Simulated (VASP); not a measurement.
## ThBr3: single point with PBEsol

Crystal: ThBr3.

```
CELL_PARAMETERS angstrom
6.29745 0.00000 0.00000
0.00000 6.29745 0.00000
0.00000 0.00000 6.29745
ATOMIC_POSITIONS crystal
Th 0.00000 0.00000 0.00000
Br 0.50000 0.00000 0.00000
Br 0.00000 0.00000 0.50000
Br 0.00000 0.50000 0.00000
```

* Program: VASP 6.6.1
* Task: single point
* Functional: PBEsol
* Potentials or basis: VASP PAW PBE potentials, release 64 (Th, Br)
* Cutoff: 520 eV
* k mesh: 4 × 4 × 4
* Occupations: gaussian, width 0.05 eV
* Spin: no spin polarisation

The pressure is -4.9 GPa and the band gap on the k mesh is zero (an odd number of electrons rules out a gap without spin polarisation).

Levels at points of the mesh, in eV from the Fermi level:
| k point | band 12 | band 13 | band 14 | band 15 | band 16 | band 17 | band 18 | band 19 | band 20 | band 21 |
| --- | --- | --- | --- | --- | --- | --- | --- | --- | --- | --- |
| (0.00, 0.00, 0.00) | -3.99 | -3.99 | -3.91 | -3.91 | -3.91 | -0.20 | -0.20 | -0.20 | 0.20 | 0.23 |
| (0.50, 0.00, 0.00) | -4.15 | -4.13 | -3.95 | -3.95 | -3.94 | -0.18 | 0.14 | 0.14 | 0.19 | 0.26 |
| (0.50, 0.50, 0.00) | -4.14 | -4.14 | -4.03 | -4.03 | -3.54 | 0.08 | 0.08 | 0.09 | 0.18 | 0.29 |
| (0.50, 0.50, 0.50) | -4.64 | -4.64 | -3.53 | -3.53 | -3.53 | 0.08 | 0.08 | 0.08 | 0.08 | 0.08 |

Wall time 68 s on 1 thread of AMD EPYC 7R13 Processor (Zen 3) (shared host), peak memory 0.32 GiB.

Caveat: the cell stands under tension; the PAW data sets were made with another functional, which shifts forces and pressure a little; spin-orbit coupling is left out, which moves the levels of the heavy elements; an odd number of electrons without spin polarisation forces a metal; a magnetic or distorted state may lie lower.
